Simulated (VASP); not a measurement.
# Bi2Te5 (P4/mmm) in VASP: a series of runs

The runs below take Bi2Te5 through single point, with PBE.

Everything below comes from runs of VASP 6.6.1. Logs are shortened: lines on timing, memory, paths and dates and some standing lists are left out, and cuts for length are marked.

**1. The cell of the first run**

It takes space group P4/mmm (No. 123, tetragonal). Conventional cell: a = 9.037 Å, b = 9.037 Å, c = 3.238 Å, α = 90.00°, β = 90.00°, γ = 90.00°. Bi (site symmetry mmm) has 4 Te at 3.21 Å and 2 Bi at 3.24 Å within 4.2 Å. Te (site symmetry m2m) has 2 Bi at 3.21 Å and 6 Te at 3.24 to 4.16 Å within 4.2 Å. Within 4.3 Å of Te (site symmetry 4/mmm) lie 10 Te at 3.24 to 3.36 Å.

The cell was generated, and may not be a known phase.

**2. Single point, PBE**

Contents of INCAR:

```
PREC = Accurate
ENCUT = 520
EDIFF = 1E-6
ISMEAR = 0
SIGMA = 0.1
LREAL = False
LASPH = True
NELM = 100
ALGO = Normal
ISIF = 2
LWAVE = False
LCHARG = False
GGA = PE
NBANDS = 39
```

Contents of KPOINTS:

```
regular mesh
0
Gamma
  2 2 6
```

Contents of POSCAR:

```
Bi2Te5
1.0
    9.0373416011      0.0000000000      0.0000000000
    0.0000000000      9.0373416011      0.0000000000
    0.0000000000      0.0000000000      3.2381487575
Bi Te
2 5
Direct
    0.5000000000      0.0000000000      0.0000000000
    0.0000000000      0.5000000000      0.0000000000
    0.7301996152      0.7301996152      0.0000000000
    0.2698003848      0.2698003848      0.0000000000
    0.2698003848      0.7301996152      0.0000000000
    0.7301996152      0.2698003848      0.0000000000
    0.5000000000      0.5000000000      0.5000000000
```

Potentials or basis: VASP PAW PBE potentials, release 64 (Bi_d, Te).

On the command line:

```console
> cat potpaw_PBE.64/Bi_d/POTCAR potpaw_PBE.64/Te/POTCAR > POTCAR
> mpirun -np 1 vasp_std > vasp.out
```

OUTCAR:

```text
PREC = Accurate
   ENCUT = 520
   EDIFF = 1E-6
   ISMEAR = 0
   LREAL = False
   LASPH = True
   NELM = 100
   ISIF = 2
   GGA = PE

 ion  position               nearest neighbor table
   1  0.500  0.000  0.000-   3 3.21   4 3.21   5 3.21   6 3.21
   2  0.000  0.500  0.000-   3 3.21   4 3.21   5 3.21   6 3.21
   3  0.730  0.730  0.000-   1 3.21   2 3.21   7 3.36   7 3.36
   4  0.270  0.270  0.000-   1 3.21   2 3.21   7 3.36   7 3.36
   5  0.270  0.730  0.000-   1 3.21   2 3.21   7 3.36   7 3.36
   6  0.730  0.270  0.000-   1 3.21   2 3.21   7 3.36   7 3.36
   7  0.500  0.500  0.500-   3 3.36   4 3.36   5 3.36   6 3.36   3 3.36   4 3.36   5 3.36   6 3.36

  LATTYP: Found a simple tetragonal cell.
 ALAT       =     9.0373416011
 C/A-ratio  =     0.3583076640

  Lattice vectors:

 A1 = (   9.0373416011,   0.0000000000,   0.0000000000)
 A2 = (   0.0000000000,   9.0373416011,   0.0000000000)
 A3 = (   0.0000000000,   0.0000000000,   3.2381487575)

Analysis of symmetry for initial positions (statically):
=====================================================================
 Subroutine PRICEL returns:
 Original cell was already a primitive cell.

 Routine SETGRP: Setting up the symmetry group for a
 simple tetragonal supercell.

 Subroutine GETGRP returns: Found 16 space group operations
 (whereof 16 operations were pure point group operations)
 out of a pool of 16 trial point group operations.

The static configuration has the point symmetry D_4h.

Analysis of symmetry for dynamics (positions and initial velocities):
=====================================================================
 Subroutine PRICEL returns:
 Original cell was already a primitive cell.

 Routine SETGRP: Setting up the symmetry group for a
 simple tetragonal supercell.

 Subroutine GETGRP returns: Found 16 space group operations
 (whereof 16 operations were pure point group operations)
 out of a pool of 16 trial point group operations.

The dynamic configuration has the point symmetry D_4h.

 Subroutine INISYM returns: Found 16 space group operations
 (whereof 16 operations are pure point group operations),
 and found     1 'primitive' translations

----------------------------------------------------------------------------------------

                                     Primitive cell

  volume of cell :     264.4711

  direct lattice vectors                    reciprocal lattice vectors
[... 89 lines left out ...]
   NFREE  =      0    steps in history (QN), initial steepest desc. (CG)
   ISIF   =      2    stress and relaxation
   ISYM   =      2    0-nonsym 1-usesym 2-fastsym
   POTIM  = 0.5000    time-step for ionic-motion
   TEBEG  =    0.0;   TEEND  =   0.0 temperature during run
   PSTRESS=    0.0 pullay stress
   NELECT =      60.0000    total number of electrons
   NUPDOWN=      -1.0000    fix difference up-down
   EMIN   =  10.00;   EMAX   =-10.00  energy-range for DOS
   EFERMI =   0.00;   METHOD = LEGACY
   ISMEAR =     0;   SIGMA  =   0.10  broadening in eV -4-tet -1-fermi 0-gaus
   EFERMI_NEDOS =   21; number of points for ismear=-14 and -15
   IALGO  =     38    algorithm
   IMIX   =      4    mixing-type and parameters
     AMIX     =   0.40;   BMIX     =  1.00
     AMIX_MAG =   1.60;   BMIX_MAG =  1.00
  volume/ion in A,a.u.               =      37.78       254.96
  Fermi-wavevector in a.u.,A,eV,Ry     =   0.998464  1.886824 13.564068  0.996931
  Thomas-Fermi vector in A             =   2.130689
   LORBIT       =      0    0 simple, 1 ext, 2 COOP (PROOUT), +10 PAW based schemes
   GGA     = PE    functional components
   LHFCALC =     F    Hartree Fock is set to
   AEXX    =    0.0000 exact exchange contribution
   IVDW    =     0    specifies the selected vdW correction
   LEPSILON=     F    determine dielectric tensor
   LRPA    =     F    only Hartree local field effects (RPA)
 non-spin polarized calculation
 Gauss-broadening in eV      SIGMA  =   0.10
  energy-cutoff  :      520.00
  volume of cell :      264.47
 maximum number of plane-waves:      7160
 NGX is ok and might be reduce to    70

 number of electron      59.9999995 magnetization

 Free energy of the ion-electron system (eV)
  ---------------------------------------------------
  ext. energy  EPLUGINS =         0.00000000
  ---------------------------------------------------
  free energy    TOTEN  =       -22.36974043 eV

  energy without entropy =      -22.34502000  energy(sigma->0) =      -22.35738021

 E-fermi :   4.8904     XC(G=0):  -8.5789

 val. band max:        4.8693455631   @ k =   0.0000   0.0000   0.5000
 cond. band min:       4.9353225578   @ k =   0.0000   0.0000   0.5000
 fundamental gap:      0.0659769947
 Fermi energy:         4.8904393874

 k-point     1 :       0.0000    0.0000    0.0000
  band No.  band energies     occupation
      1     -18.0865      2.00000
      2     -18.0863      2.00000
      3     -18.0166      2.00000
      4     -18.0156      2.00000
      5     -18.0038      2.00000
      6     -18.0035      2.00000
[... 493 lines left out ...]
     38       8.8764      0.00000
     39       9.2570      0.00000

------------------------ aborting loop because EDIFF is reached ----------------------------------------

  FORCE on cell =-STRESS in cart. coord.  units (eV):
  Direction    XX          YY          ZZ          XY          YZ          ZX
  --------------------------------------------------------------------------------------
  -------------------------------------------------------------------------------------
  Total       -0.1701651     -0.1701651      0.0147580      0.0000000     -0.0000000      0.0000000
  in kB       -1.0308677     -1.0308677      0.0894049      0.0000000     -0.0000000      0.0000000
  external PRESSURE =      -0.6574435 kB  Pullay stress =       0.0000000 kB

 VOLUME and BASIS-vectors are now :
 -----------------------------------------------------------------------------
  energy-cutoff  :      520.00
  volume of cell :      264.47
      direct lattice vectors                 reciprocal lattice vectors
     9.037341601  0.000000000  0.000000000     0.110652009  0.000000000  0.000000000
     0.000000000  9.037341601  0.000000000     0.000000000  0.110652009  0.000000000
     0.000000000  0.000000000  3.238148757     0.000000000  0.000000000  0.308818425

 POSITION                                       TOTAL-FORCE (eV/Angst)
 -----------------------------------------------------------------------------------
      4.51867      0.00000      0.00000         0.000000      0.000000      0.000000
      0.00000      4.51867      0.00000         0.000000      0.000000      0.000000
      6.59906      6.59906      0.00000        -0.014682     -0.014682      0.000000
      2.43828      2.43828      0.00000         0.014682      0.014682      0.000000
      2.43828      6.59906      0.00000         0.014682     -0.014682     -0.000000
      6.59906      2.43828      0.00000        -0.014682      0.014682      0.000000
      4.51867      4.51867      1.61907         0.000000      0.000000      0.000000
 -----------------------------------------------------------------------------------
    total drift:                                0.000000     -0.000000      0.000000

  FREE ENERGIE OF THE ION-ELECTRON SYSTEM (eV)
  ---------------------------------------------------
  free  energy   TOTEN  =       -22.3697404270 eV

  energy  without entropy=      -22.3450199984  energy(sigma->0) =      -22.35738021
```

stdout:

```text
POSCAR found type information on POSCAR BiTe
 POSCAR found :  2 types and       7 ions
 scaLAPACK will be used
 LDA part: xc-table for (Slater+PW92), standard interpolation
 POSCAR, INCAR and KPOINTS ok, starting setup
 FFT: planning ... GRIDC
 FFT: planning ... GRID_SOFT
 FFT: planning ... GRID
 WAVECAR not read
 entering main loop
```

It took 74 s on 1 thread of Intel Xeon 6975P-C (Granite Rapids), shared host; peak memory 0.37 GiB.

Results:

- Free energy: -22.3697 eV
- Pressure: -0.1 GPa
- Largest force: 0.021 eV/Å
- Band gap on the k mesh: zero (bands 30 and 31 overlap by 2.19 eV)

Forces on the atoms (eV/Å):
```
Bi   0.000  0.000  0.000
Bi   0.000  0.000  0.000
Te  -0.015 -0.015  0.000
Te   0.015  0.015  0.000
Te   0.015 -0.015  0.000
Te  -0.015  0.015  0.000
Te   0.000  0.000  0.000
```

Caveat: spin-orbit coupling is left out, which moves the levels of the heavy elements.

**3. Single point, PBE**

This run uses another cell than the first one, of 36.44 Å³/atom.

Contents of INCAR:

```
SYSTEM = Bi2Te5
  ALGO = Normal
  EDIFF = 1E-6
  ENCUT = 520
  GGA = PE
  ISIF = 2
  ISMEAR = 0
  LASPH = .TRUE.
  LCHARG = .TRUE.
  LELF = .TRUE.
  LREAL = .FALSE.
  LVHAR = .TRUE.
  LWAVE = .FALSE.
  NBANDS = 39
  NELM = 100
  PREC = Accurate
  SIGMA = 0.1
```

Contents of KPOINTS:

```
k-points
0
G
  4 4 4
  0 0 0
```

Contents of POSCAR:

```
Bi2Te5
1.0
    8.7839327853      0.0000000000      0.0000000000
    0.0000000000      8.7839327853      0.0000000000
    0.0000000000      0.0000000000      3.3059970149
Bi Te
2 5
Direct
    0.5000000000      0.0000000000      0.0000000000
    0.0000000000      0.5000000000      0.0000000000
    0.7389517407      0.7389517407      0.0000000000
    0.2610482593      0.2610482593      0.0000000000
    0.2610482593      0.7389517407      0.0000000000
    0.7389517407      0.2610482593      0.0000000000
    0.5000000000      0.5000000000      0.5000000000
```

Potentials or basis: VASP PAW PBE potentials, release 64 (Bi_d, Te).

On the command line:

```console
> cat potpaw_PBE.64/Bi_d/POTCAR potpaw_PBE.64/Te/POTCAR > POTCAR
> mpirun -np 1 vasp_std > vasp.out
```

OUTCAR:

```text
SYSTEM = Bi2Te5
   EDIFF = 1E-6
   ENCUT = 520
   GGA = PE
   ISIF = 2
   ISMEAR = 0
   LASPH = .TRUE.
   LREAL = .FALSE.
   NELM = 100
   PREC = Accurate

 ion  position               nearest neighbor table
   1  0.500  0.000  0.000-   3 3.11   4 3.11   5 3.11   6 3.11
   2  0.000  0.500  0.000-   3 3.11   4 3.11   5 3.11   6 3.11
   3  0.739  0.739  0.000-   1 3.11   2 3.11   7 3.40   7 3.40
   4  0.261  0.261  0.000-   1 3.11   2 3.11   7 3.40   7 3.40
   5  0.261  0.739  0.000-   1 3.11   2 3.11   7 3.40   7 3.40
   6  0.739  0.261  0.000-   1 3.11   2 3.11   7 3.40   7 3.40
   7  0.500  0.500  0.500-   3 3.40   4 3.40   5 3.40   6 3.40   3 3.40   4 3.40   5 3.40   6 3.40

  LATTYP: Found a simple tetragonal cell.
 ALAT       =     8.7839327853
 C/A-ratio  =     0.3763686603

  Lattice vectors:

 A1 = (   8.7839327853,   0.0000000000,   0.0000000000)
 A2 = (   0.0000000000,   8.7839327853,   0.0000000000)
 A3 = (   0.0000000000,   0.0000000000,   3.3059970149)

Analysis of symmetry for initial positions (statically):
=====================================================================
 Subroutine PRICEL returns:
 Original cell was already a primitive cell.

 Routine SETGRP: Setting up the symmetry group for a
 simple tetragonal supercell.

 Subroutine GETGRP returns: Found 16 space group operations
 (whereof 16 operations were pure point group operations)
 out of a pool of 16 trial point group operations.

The static configuration has the point symmetry D_4h.

Analysis of symmetry for dynamics (positions and initial velocities):
=====================================================================
 Subroutine PRICEL returns:
 Original cell was already a primitive cell.

 Routine SETGRP: Setting up the symmetry group for a
 simple tetragonal supercell.

 Subroutine GETGRP returns: Found 16 space group operations
 (whereof 16 operations were pure point group operations)
 out of a pool of 16 trial point group operations.

The dynamic configuration has the point symmetry D_4h.

 Subroutine INISYM returns: Found 16 space group operations
 (whereof 16 operations are pure point group operations),
 and found     1 'primitive' translations

----------------------------------------------------------------------------------------

                                     Primitive cell

  volume of cell :     255.0824

  direct lattice vectors                    reciprocal lattice vectors
     8.783932785  0.000000000  0.000000000     0.113844223  0.000000000  0.000000000
     0.000000000  8.783932785  0.000000000     0.000000000  0.113844223  0.000000000
     0.000000000  0.000000000  3.305997015     0.000000000  0.000000000  0.302480612

  length of vectors
     8.783932785  8.783932785  3.305997015     0.113844223  0.113844223  0.302480612

  position of ions in fractional coordinates (direct lattice)
     0.500000000  0.000000000  0.000000000
     0.000000000  0.500000000  0.000000000
     0.738951741  0.738951741  0.000000000
     0.261048259  0.261048259  0.000000000
     0.261048259  0.738951741  0.000000000
     0.738951741  0.261048259  0.000000000
     0.500000000  0.500000000  0.500000000
[... 38 lines left out ...]
            Coordinates               Weight
  0.000000  0.000000  0.000000      1.000000
  0.250000  0.000000  0.000000      4.000000
  0.500000  0.000000  0.000000      2.000000
  0.250000  0.250000  0.000000      4.000000
  0.500000  0.250000  0.000000      4.000000
  0.500000  0.500000  0.000000      1.000000
[... 10 lines left out ...]
  0.500000  0.250000  0.500000      4.000000
  0.500000  0.500000  0.500000      1.000000
   k-points           NKPTS =     18   k-points in BZ     NKDIM =     18   number of bands    NBANDS=     39
   number of dos      NEDOS =    301   number of ions     NIONS =      7
   total plane-waves  NPLWV = 137200
   dimension x,y,z NGX =    70 NGY =   70 NGZ =   28
   dimension x,y,z NGXF=   140 NGYF=  140 NGZF=   56
   ions per type =               2   5
   NGX,Y,Z   is equivalent  to a cutoff of  13.25, 13.25, 14.08 a.u.
   NGXF,Y,Z  is equivalent  to a cutoff of  26.50, 26.50, 28.16 a.u.
 SYSTEM =  Bi2Te5
   PREC   = accura    normal or accurate (medium, high low for compatibility)
   ISTART =      0    job   : 0-new  1-cont  2-samecut
   ICHARG =      2    charge: 1-file 2-atom 10-const
   ISPIN  =      1    spin polarized calculation?
   LNONCOLLINEAR =      F non collinear calculations
   LSORBIT =      F    spin-orbit coupling
   LASPH  =      T    aspherical Exc in radial PAW
   ENCUT  =  520.0 eV  38.22 Ry    6.18 a.u.  16.33 16.33  6.15*2*pi/ulx,y,z
   NELM   =    100;   NELMIN=  2; NELMDL= -5     # of ELM steps
   EDIFF  = 0.1E-05   stopping-criterion for ELM
   LREAL  =      F    real-space projection
   EDIFFG = 0.1E-04   stopping-criterion for IOM
   NSW    =      0    number of steps for IOM
   IBRION =     -1    ionic relax: 0-MD 1-quasi-New 2-CG
   NFREE  =      0    steps in history (QN), initial steepest desc. (CG)
   ISIF   =      2    stress and relaxation
   ISYM   =      2    0-nonsym 1-usesym 2-fastsym
   POTIM  = 0.5000    time-step for ionic-motion
   TEBEG  =    0.0;   TEEND  =   0.0 temperature during run
   PSTRESS=    0.0 pullay stress
   NELECT =      60.0000    total number of electrons
   NUPDOWN=      -1.0000    fix difference up-down
   EMIN   =  10.00;   EMAX   =-10.00  energy-range for DOS
   EFERMI =   0.00;   METHOD = LEGACY
   ISMEAR =     0;   SIGMA  =   0.10  broadening in eV -4-tet -1-fermi 0-gaus
   EFERMI_NEDOS =   21; number of points for ismear=-14 and -15
   IALGO  =     38    algorithm
   IMIX   =      4    mixing-type and parameters
     AMIX     =   0.40;   BMIX     =  1.00
     AMIX_MAG =   1.60;   BMIX_MAG =  1.00
  volume/ion in A,a.u.               =      36.44       245.91
  Fermi-wavevector in a.u.,A,eV,Ry     =   1.010567  1.909695 13.894890  1.021246
  Thomas-Fermi vector in A             =   2.143564
   LORBIT       =      0    0 simple, 1 ext, 2 COOP (PROOUT), +10 PAW based schemes
   GGA     = PE    functional components
   LHFCALC =     F    Hartree Fock is set to
   AEXX    =    0.0000 exact exchange contribution
   IVDW    =     0    specifies the selected vdW correction
   LEPSILON=     F    determine dielectric tensor
   LRPA    =     F    only Hartree local field effects (RPA)
 non-spin polarized calculation
 Gauss-broadening in eV      SIGMA  =   0.10
  energy-cutoff  :      520.00
  volume of cell :      255.08
 maximum number of plane-waves:      6900
 NGX is ok and might be reduce to    70

 number of electron      60.0000015 magnetization

 Free energy of the ion-electron system (eV)
  ---------------------------------------------------
  ext. energy  EPLUGINS =         0.00000000
  ---------------------------------------------------
  free energy    TOTEN  =       -22.56168717 eV

  energy without entropy =      -22.54926023  energy(sigma->0) =      -22.55547370

 E-fermi :   5.2578     XC(G=0):  -8.7932

 val. band max:        5.2569632398   @ k =   0.0000   0.0000   0.5000
 cond. band min:       5.2712121604   @ k =   0.5000   0.5000   0.5000
 fundamental gap:      0.0142489206
 Fermi energy:         5.2577732443

 k-point     1 :       0.0000    0.0000    0.0000
  band No.  band energies     occupation
      1     -17.8957      2.00000
      2     -17.8954      2.00000
      3     -17.8301      2.00000
      4     -17.8287      2.00000
      5     -17.8062      2.00000
      6     -17.8058      2.00000
[... 745 lines left out ...]
     38       9.0352      0.00000
     39       9.6114      0.00000

------------------------ aborting loop because EDIFF is reached ----------------------------------------

  FORCE on cell =-STRESS in cart. coord.  units (eV):
  Direction    XX          YY          ZZ          XY          YZ          ZX
  --------------------------------------------------------------------------------------
  -------------------------------------------------------------------------------------
  Total        0.1630951      0.1630951      0.0505815      0.0000000      0.0000000      0.0000000
  in kB        1.0244037      1.0244037      0.3177035      0.0000000      0.0000000      0.0000000
  external PRESSURE =       0.7888370 kB  Pullay stress =       0.0000000 kB

 VOLUME and BASIS-vectors are now :
 -----------------------------------------------------------------------------
  energy-cutoff  :      520.00
  volume of cell :      255.08
      direct lattice vectors                 reciprocal lattice vectors
     8.783932785  0.000000000  0.000000000     0.113844223  0.000000000  0.000000000
     0.000000000  8.783932785  0.000000000     0.000000000  0.113844223  0.000000000
     0.000000000  0.000000000  3.305997015     0.000000000  0.000000000  0.302480612

 POSITION                                       TOTAL-FORCE (eV/Angst)
 -----------------------------------------------------------------------------------
      4.39197      0.00000      0.00000         0.000000      0.000000     -0.000000
      0.00000      4.39197      0.00000         0.000000      0.000000     -0.000000
      6.49090      6.49090      0.00000        -0.007565     -0.007565      0.000000
      2.29303      2.29303      0.00000         0.007565      0.007565     -0.000000
      2.29303      6.49090      0.00000         0.007565     -0.007565      0.000000
      6.49090      2.29303      0.00000        -0.007565      0.007565     -0.000000
      4.39197      4.39197      1.65300         0.000000      0.000000     -0.000000
 -----------------------------------------------------------------------------------
    total drift:                                0.000000     -0.000000      0.000000

  FREE ENERGIE OF THE ION-ELECTRON SYSTEM (eV)
  ---------------------------------------------------
  free  energy   TOTEN  =       -22.5616871739 eV

  energy  without entropy=      -22.5492602344  energy(sigma->0) =      -22.55547370
```

Wall time 2 min (1 thread of Intel Xeon 6975P-C (Granite Rapids), shared host); peak memory 0.43 GiB.

What came out:

- Free energy: -22.5617 eV
- Pressure: 0.1 GPa
- Largest force: 0.011 eV/Å
- Band gap on the k mesh: zero (bands 30 and 31 overlap by 2.57 eV)

Forces on the atoms (eV/Å):
```
Bi   0.000  0.000  0.000
Bi   0.000  0.000  0.000
Te  -0.008 -0.008  0.000
Te   0.008  0.008  0.000
Te   0.008 -0.008  0.000
Te  -0.008  0.008  0.000
Te   0.000  0.000  0.000
```

Caveat: the k points lie up to 0.48 Å⁻¹ apart, too coarse for converged energies and pressures of a metal; spin-orbit coupling is left out, which moves the levels of the heavy elements.

[end of part 1 of 2]

The gap in the log of VASP goes by the Fermi energy; the results here count the filled bands.